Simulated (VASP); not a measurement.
## Li3Sc: single point with PBE

The system is Li3Sc.

```
Li Sc
1.0
     5.40043    0.00000    0.00000
     0.00000    5.40043    0.00000
     0.00000    0.00000    2.95114
Li Sc
3 1
Cartesian
  2.7002 0.0000 1.4756
  0.0000 2.7002 1.4756
  2.7002 2.7002 1.4756
  0.0000 0.0000 0.0000
```

The cell was generated, and may not be a known phase.

| Property | Result |
| --- | --- |
| Program | VASP 6.6.1 |
| Task | single point |
| Functional | PBE |
| Potentials or basis | VASP PAW PBE potentials, release 64 (Li_sv, Sc_sv) |
| Cutoff | 520 eV |
| k mesh | 4 × 4 × 6 |
| Occupations | gaussian, width 0.1 eV |
| Spin | collinear spin |
| Starting moments | [0.0, 0.0, 0.0, 1.0] μB |

- Band gap on the k mesh: zero (filled and empty bands overlap)
- Net moment: 0.00 μB per cell
- Valence electrons inside the program's atomic spheres: Li 2.09, 2.07 (each value once); Sc 9.35

Levels at points of the mesh, in eV from the Fermi level:
Spin up:
| k point | band 8 | band 9 | band 10 | band 11 | band 12 | band 13 |
| --- | --- | --- | --- | --- | --- | --- |
| (0.00, 0.00, 0.00) | -3.90 | -0.31 | -0.30 | -0.30 | -0.01 | 1.09 |
| (0.50, 0.00, 0.00) | -3.20 | -2.33 | -0.18 | -0.16 | 0.80 | 1.07 |
| (0.50, 0.50, 0.00) | -2.55 | -1.73 | -1.35 | -1.35 | 0.61 | 0.92 |
| (0.00, 0.00, 0.50) | -1.10 | -0.24 | -0.24 | 0.64 | 0.80 | 1.99 |
| (0.50, 0.00, 0.50) | -0.33 | -0.11 | 0.00 | 0.27 | 0.95 | 1.83 |
| (0.50, 0.50, 0.50) | -0.20 | -0.20 | 0.92 | 1.31 | 1.32 | 1.32 |
Spin down:
| k point | band 7 | band 8 | band 9 | band 10 | band 11 | band 12 | band 13 | band 14 |
| --- | --- | --- | --- | --- | --- | --- | --- | --- |
| (0.00, 0.00, 0.00) | -27.97 | -3.90 | -0.31 | -0.30 | -0.30 | -0.01 | 1.09 | 3.05 |
| (0.50, 0.00, 0.00) | -27.97 | -3.20 | -2.33 | -0.18 | -0.16 | 0.80 | 1.07 | 3.00 |
| (0.50, 0.50, 0.00) | -27.97 | -2.56 | -1.73 | -1.35 | -1.35 | 0.61 | 0.92 | 2.49 |
| (0.00, 0.00, 0.50) | -28.38 | -1.10 | -0.24 | -0.24 | 0.64 | 0.80 | 1.99 | 3.66 |
| (0.50, 0.00, 0.50) | -28.38 | -0.33 | -0.11 | 0.00 | 0.27 | 0.95 | 1.83 | 1.90 |
| (0.50, 0.50, 0.50) | -28.38 | -0.20 | -0.20 | 0.92 | 1.31 | 1.32 | 1.32 | 1.88 |

Run time: 51 s on 1 thread of Intel(R) Xeon(R) 6975P-C (Granite Rapids), with other jobs on the host, peak memory 0.25 GiB.
